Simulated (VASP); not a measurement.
# YPb3S2 (P1) in VASP: single point with PBE

Aim: the single point of YPb3S2 with PBE.

Everything below comes from runs of VASP 6.6.1. Logs are shortened: lines on timing, memory, paths and dates and some standing lists are left out, and cuts for length are marked.

**1. The cell of the first run**

The typed cell holds 6 atoms: a = 7.213 Å, b = 6.709 Å, c = 3.906 Å, α = 93.06°, β = 88.56°, γ = 117.64°.

**2. Single point, PBE**

The input, INCAR:

```
SYSTEM = YPb3S2
PREC = Accurate
ENCUT = 500
EDIFF = 1E-6
ISMEAR = 0
SIGMA = 0.0284
LREAL = .False.
LASPH = .True.
NELM = 120
ALGO = Normal
ISIF = 2
LWAVE = .False.
LCHARG = .False.
GGA = PE
NBANDS = 42
GGA_COMPAT = .False.
```

The input, KPOINTS:

```
Automatic mesh
0
Gamma
  3 3 5
  0 0.5 0
```

The input, POSCAR:

```
YPb3S2
1.0
    7.2065760000      0.2931020000      0.0930860000
   -3.3494530000      5.8097270000     -0.1840610000
    0.0514260000     -0.0877250000      3.9048050000
Y S Pb
1 2 3
Direct
    0.0075350000      0.9787910000      0.9681110000
    0.3309390000      0.6678430000      0.0278310000
    0.6610860000      0.3205430000      0.9329470000
    0.4774850000      0.9792250000      0.4627600000
    0.4746170000      0.5050280000      0.5659030000
    0.9902940000      0.5049430000      0.4451060000
```

Potentials or basis: VASP PAW PBE potentials, release 64 (Y_sv, S, Pb_d).

Run with:

```sh
> cat potpaw_PBE.64/Y_sv/POTCAR potpaw_PBE.64/S/POTCAR potpaw_PBE.64/Pb_d/POTCAR > POTCAR
> mpirun -np 1 vasp_std > vasp.out
```

OUTCAR:

```text
SYSTEM = YPb3S2
   PREC = Accurate
   ENCUT = 500
   EDIFF = 1E-6
   ISMEAR = 0
   LREAL = .False.
   LASPH = .True.
   NELM = 120
   ISIF = 2
   GGA = PE

 ion  position               nearest neighbor table
   1  0.008  0.979  0.968-   6 3.64   6 3.72   4 3.88   4 3.94   5 3.95   6 3.95   5 3.97   5 4.21
                             6 4.22   4 4.24
   2  0.331  0.668  0.028-   4 2.46   5 2.50   6 2.72   5 2.84   4 2.95   6 3.15
   3  0.661  0.321  0.933-   5 2.69   4 2.69   6 2.85   6 2.90   4 2.97   5 3.24
   4  0.477  0.979  0.463-   2 2.46   3 2.69   2 2.95   3 2.97   5 3.22   6 3.48   5 3.54   6 3.75
                             1 3.88   1 3.94   1 4.24
   5  0.475  0.505  0.566-   2 2.50   3 2.69   2 2.84   4 3.22   3 3.24   6 3.54   4 3.54   6 3.74
                             1 3.95   1 3.97   1 4.21
   6  0.990  0.505  0.445-   2 2.72   3 2.85   3 2.90   2 3.15   4 3.48   5 3.54   1 3.64   1 3.72
                             5 3.74   4 3.75   1 3.95   1 4.22

  LATTYP: Found a triclinic cell.
 ALAT       =     8.1242557004
 B/A-ratio  =     1.5729948147
 C/A-ratio  =     0.4807983610
 COS(alpha) =     0.0003229651
 COS(beta)  =     0.4589843631
 COS(gamma) =     0.7871385368

  Lattice vectors:

 A1 = (  -3.9085490000,  -6.0151040000,  -3.8138300000)
 A2 = ( -11.0636990000,  -6.3959310000,  -0.0021110000)
 A3 = (  -0.0514260000,   0.0877250000,  -3.9048050000)

Analysis of symmetry for initial positions (statically):
=====================================================================
 Subroutine PRICEL returns:
 Original cell was already a primitive cell.

 Routine SETGRP: Setting up the symmetry group for a
 triclinic supercell.

 Subroutine GETGRP returns: Found  1 space group operations
 (whereof  1 operations were pure point group operations)
 out of a pool of  2 trial point group operations.

The static configuration has the point symmetry C_1 .

Analysis of symmetry for dynamics (positions and initial velocities):
=====================================================================
 Subroutine PRICEL returns:
 Original cell was already a primitive cell.

 Routine SETGRP: Setting up the symmetry group for a
 triclinic supercell.

 Subroutine GETGRP returns: Found  1 space group operations
 (whereof  1 operations were pure point group operations)
 out of a pool of  2 trial point group operations.

The dynamic configuration has the point symmetry C_1 .

 Subroutine INISYM returns: Found  1 space group operations
 (whereof  1 operations are pure point group operations),
 and found     1 'primitive' translations

----------------------------------------------------------------------------------------

                                     Primitive cell

  volume of cell :     167.2012

  direct lattice vectors                    reciprocal lattice vectors
     7.206576000  0.293102000  0.093086000     0.135583397  0.078166285 -0.000029547
    -3.349453000  5.809727000 -0.184061000    -0.006893923  0.168273254  0.003871204
     0.051426000 -0.087725000  3.904805000    -0.003557109  0.006068512  0.256277916

  length of vectors
     7.213134647  6.708624424  3.906128825     0.156501842  0.168458898  0.256374433

  position of ions in fractional coordinates (direct lattice)
     0.007535000  0.978791000  0.968111000
     0.330939000  0.667843000  0.027831000
     0.661086000  0.320543000  0.932947000
     0.477485000  0.979225000  0.462760000
     0.474617000  0.505028000  0.565903000
     0.990294000  0.504943000  0.445106000

  ion indices of the primitive-cell ions
   primitive index   ion index
                 1           1
                 2           2
                 3           3
                 4           4
                 5           5
                 6           6

----------------------------------------------------------------------------------------

 KPOINTS: Automatic mesh

Automatic generation of k-mesh.
 Grid dimensions read from file:
 generate k-points for:    3    3    5

 Generating k-lattice:

  Cartesian coordinates                     Fractional coordinates (reciprocal lattice)
     0.045194466  0.026055428 -0.000009849     0.333333333  0.000000000  0.000000000
    -0.002297974  0.056091085  0.001290401     0.000000000  0.333333333  0.000000000
    -0.000711422  0.001213702  0.051255583     0.000000000 -0.000000000  0.200000000

  Length of vectors
     0.052167281  0.056152966  0.051274887

  Shift w.r.t. Gamma in fractional coordinates (k-lattice)
     0.000000000  0.500000000  0.000000000

 Subroutine IBZKPT returns following result:
 ===========================================

 Found     23 irreducible k-points:

 Following reciprocal coordinates:
            Coordinates               Weight
  0.000000  0.166667 -0.000000      2.000000
  0.333333  0.166667  0.000000      2.000000
 -0.333333  0.166667 -0.000000      2.000000
 -0.000000  0.500000 -0.000000      1.000000
  0.333333  0.500000 -0.000000      2.000000
  0.000000  0.166667  0.200000      2.000000
[... 15 lines left out ...]
  0.333333 -0.166667  0.400000      2.000000
 -0.333333 -0.166667  0.400000      2.000000
   k-points           NKPTS =     23   k-points in BZ     NKDIM =     23   number of bands    NBANDS=     42
   number of dos      NEDOS =    301   number of ions     NIONS =      6
   total plane-waves  NPLWV =  75600
   dimension x,y,z NGX =    54 NGY =   50 NGZ =   28
   dimension x,y,z NGXF=   108 NGYF=  100 NGZF=   56
   ions per type =               1   2   3
   NGX,Y,Z   is equivalent  to a cutoff of  12.45, 12.39, 11.92 a.u.
   NGXF,Y,Z  is equivalent  to a cutoff of  24.89, 24.78, 23.83 a.u.
 SYSTEM =  YPb3S2
   PREC   = accura    normal or accurate (medium, high low for compatibility)
   ISTART =      0    job   : 0-new  1-cont  2-samecut
   ICHARG =      2    charge: 1-file 2-atom 10-const
   ISPIN  =      1    spin polarized calculation?
   LNONCOLLINEAR =      F non collinear calculations
   LSORBIT =      F    spin-orbit coupling
   LASPH  =      T    aspherical Exc in radial PAW
   ENCUT  =  500.0 eV  36.75 Ry    6.06 a.u.  13.15 12.23  7.12*2*pi/ulx,y,z
   NELM   =    120;   NELMIN=  2; NELMDL= -5     # of ELM steps
   EDIFF  = 0.1E-05   stopping-criterion for ELM
   LREAL  =      F    real-space projection
   EDIFFG = 0.1E-04   stopping-criterion for IOM
   NSW    =      0    number of steps for IOM
   IBRION =     -1    ionic relax: 0-MD 1-quasi-New 2-CG
   NFREE  =      0    steps in history (QN), initial steepest desc. (CG)
   ISIF   =      2    stress and relaxation
   ISYM   =      2    0-nonsym 1-usesym 2-fastsym
   POTIM  = 0.5000    time-step for ionic-motion
   TEBEG  =    0.0;   TEEND  =   0.0 temperature during run
   PSTRESS=    0.0 pullay stress
   NELECT =      65.0000    total number of electrons
   NUPDOWN=      -1.0000    fix difference up-down
   EMIN   =  10.00;   EMAX   =-10.00  energy-range for DOS
   EFERMI =   0.00;   METHOD = LEGACY
   ISMEAR =     0;   SIGMA  =   0.03  broadening in eV -4-tet -1-fermi 0-gaus
   EFERMI_NEDOS =   21; number of points for ismear=-14 and -15
   IALGO  =     38    algorithm
   IMIX   =      4    mixing-type and parameters
     AMIX     =   0.40;   BMIX     =  1.00
     AMIX_MAG =   1.60;   BMIX_MAG =  1.00
  volume/ion in A,a.u.               =      27.87       188.05
  Fermi-wavevector in a.u.,A,eV,Ry     =   1.194812  2.257867 19.423340  1.427575
  Thomas-Fermi vector in A             =   2.330793
   LORBIT       =      0    0 simple, 1 ext, 2 COOP (PROOUT), +10 PAW based schemes
   GGA     = PE    functional components
   LHFCALC =     F    Hartree Fock is set to
   AEXX    =    0.0000 exact exchange contribution
   IVDW    =     0    specifies the selected vdW correction
   LEPSILON=     F    determine dielectric tensor
   LRPA    =     F    only Hartree local field effects (RPA)
 non-spin polarized calculation
 Gauss-broadening in eV      SIGMA  =   0.03
  energy-cutoff  :      500.00
  volume of cell :      167.20
 maximum number of plane-waves:      4264
 NGX is ok and might be reduce to    54

 number of electron      64.9999996 magnetization

 Free energy of the ion-electron system (eV)
  ---------------------------------------------------
  ext. energy  EPLUGINS =         0.00000000
  ---------------------------------------------------
  free energy    TOTEN  =       -24.59804813 eV

  energy without entropy =      -24.59631484  energy(sigma->0) =      -24.59718148

 E-fermi :   6.2471     XC(G=0):  -9.7174

 val. band max:        6.2338833449   @ k =   0.0000   0.1667   0.2000
 cond. band min:       6.2603195493   @ k =   0.0000   0.5000   0.2000
 fundamental gap:      0.0264362044
 Fermi energy:         6.2470891279

 k-point     1 :       0.0000    0.1667   -0.0000
  band No.  band energies     occupation
      1     -38.3561      2.00000
      2     -18.3224      2.00000
      3     -18.2812      2.00000
      4     -18.0906      2.00000
      5     -11.3445      2.00000
      6     -11.1562      2.00000
[... 34 lines left out ...]
     41       9.1115      0.00000
     42       9.5627      0.00000

 k-point     2 :       0.3333    0.1667    0.0000
  band No.  band energies     occupation
      1     -38.3561      2.00000
      2     -18.3226      2.00000
      3     -18.2813      2.00000
      4     -18.0906      2.00000
      5     -11.3024      2.00000
      6     -11.1549      2.00000
[... 34 lines left out ...]
     41       9.1657      0.00000
     42       9.7943      0.00000

 k-point     3 :      -0.3333    0.1667   -0.0000
  band No.  band energies     occupation
      1     -38.3561      2.00000
      2     -18.3225      2.00000
      3     -18.2812      2.00000
      4     -18.0906      2.00000
      5     -11.3322      2.00000
      6     -11.1556      2.00000
[... 852 lines left out ...]
      4     -18.1903      2.00000
      5     -11.5141      2.00000
      6     -11.1537      2.00000
[... 34 lines left out ...]
     41       9.5596      0.00000
     42       9.7248      0.00000

 k-point    23 :      -0.3333   -0.1667    0.4000
  band No.  band energies     occupation
      1     -38.3506      2.00000
      2     -18.3127      2.00000
      3     -18.2725      2.00000
      4     -18.1902      2.00000
      5     -11.4894      2.00000
      6     -11.1584      2.00000
[... 34 lines left out ...]
     41       9.2071      0.00000
     42       9.6012      0.00000

------------------------ aborting loop because EDIFF is reached ----------------------------------------

  FORCE on cell =-STRESS in cart. coord.  units (eV):
  Direction    XX          YY          ZZ          XY          YZ          ZX
  --------------------------------------------------------------------------------------
  -------------------------------------------------------------------------------------
  Total        5.0559241      8.4021143     10.2048083     -0.5999959      4.2255188     -1.6489779
  in kB       48.4475460     80.5118537     97.7858666     -5.7493603     40.4903265    -15.8010550
  external PRESSURE =      75.5817555 kB  Pullay stress =       0.0000000 kB

 VOLUME and BASIS-vectors are now :
 -----------------------------------------------------------------------------
  energy-cutoff  :      500.00
  volume of cell :      167.20
      direct lattice vectors                 reciprocal lattice vectors
     7.206576000  0.293102000  0.093086000     0.135583397  0.078166285 -0.000029547
    -3.349453000  5.809727000 -0.184061000    -0.006893923  0.168273254  0.003871204
     0.051426000 -0.087725000  3.904805000    -0.003557109  0.006068512  0.256277916

 POSITION                                       TOTAL-FORCE (eV/Angst)
 -----------------------------------------------------------------------------------
     -3.17433      5.60379      3.60083        -0.011642      0.027166      0.040699
      0.14946      3.97454      0.01656        -1.425299     -1.085543     -1.445781
      3.73850      1.97419      3.64551         0.556355      0.655939      1.549779
      0.18496      5.78839      1.67120        -0.063690      1.952543      0.872635
      1.75790      3.02354      2.16097         1.439848     -0.983093     -1.265792
      5.46824      3.18479      1.73729        -0.495572     -0.567012      0.248460
 -----------------------------------------------------------------------------------
    total drift:                                0.000166      0.000088     -0.000032

  FREE ENERGIE OF THE ION-ELECTRON SYSTEM (eV)
  ---------------------------------------------------
  free  energy   TOTEN  =       -24.5980481281 eV

  energy  without entropy=      -24.5963148414  energy(sigma->0) =      -24.59718148
```

Run time: 2.6 min. Hardware: 1 thread of Intel Xeon 8481C, shared host; peak memory 0.35 GiB.

What came out:

```yaml
Free_energy: -24.5980 eV
Pressure: 7.6 GPa
Largest_force: 2.302 eV/Å
Band_gap_on_the_k_mesh: zero (an odd number of electrons rules out a gap without spin polarisation)
```

Forces on the atoms (eV/Å):
```
Y   -0.012  0.027  0.041
S   -1.425 -1.086 -1.446
S    0.556  0.656  1.550
Pb  -0.064  1.953  0.873
Pb   1.440 -0.983 -1.266
Pb  -0.496 -0.567  0.248
```

Levels at points of the mesh, in eV from the Fermi level:
```tsv
k point	band 30	band 31	band 32	band 33	band 34	band 35	band 36	band 37
(0.00, 0.50, 0.00)	-2.16	-1.65	-0.27	-0.11	0.13	0.84	1.26	1.62
```

Caveat: the cell stands under pressure; spin-orbit coupling is left out, which moves the levels of the heavy elements; forces of over 1 eV/Å act on the atoms, so gaps and moduli don't describe the material at rest.

The gap in the log of VASP goes by the Fermi energy; the results here count the filled bands.